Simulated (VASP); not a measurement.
A run of VASP 6.6.1 is set up as follows.

INCAR

```
SYSTEM = Zn2CdSe
ALGO = Normal
EDIFF = 1E-6
ENCUT = 500
GGA = PE
GGA_COMPAT = .FALSE.
ISIF = 2
ISMEAR = 0
LASPH = .TRUE.
LCHARG = .FALSE.
LREAL = .FALSE.
LWAVE = .FALSE.
NBANDS = 29
NELM = 120
PREC = Accurate
SIGMA = 0.1
```

KPOINTS

```
k-points
0
G
  12 12 10
  0 0 0
```

The input POSCAR:

```
Zn2CdSe
1.0
    4.7762098754      0.0000000000      0.0000000000
   -2.3881049377      4.1363190859      0.0000000000
    0.0000000000      0.0000000000      5.2722470495
Zn Cd Se
2 1 1
Direct
    0.3333333333      0.6666666667      0.0000000000
    0.6666666667      0.3333333333      0.0000000000
    0.0000000000      0.0000000000      0.0000000000
    0.0000000000      0.0000000000      0.5000000000
```

Potentials or basis: VASP PAW PBE potentials, release 64 (Zn, Cd, Se).

Launch:

```sh
$ cat potpaw_PBE.64/Zn/POTCAR potpaw_PBE.64/Cd/POTCAR potpaw_PBE.64/Se/POTCAR > POTCAR
$ mpirun -np 1 vasp_std > vasp.out
```

(1) Predict the band gap on the k mesh.

(2) What does it give for the pressure?

Answers

(1) zero (bands 21 and 22 overlap by 2.95 eV).

(2) 0.2 GPa.

Timing: the PBE single point behind this (4 atoms in its input) took 2.9 min on one MPI rank of Intel Xeon 8481C. The host was shared with other jobs, which can slow a run.
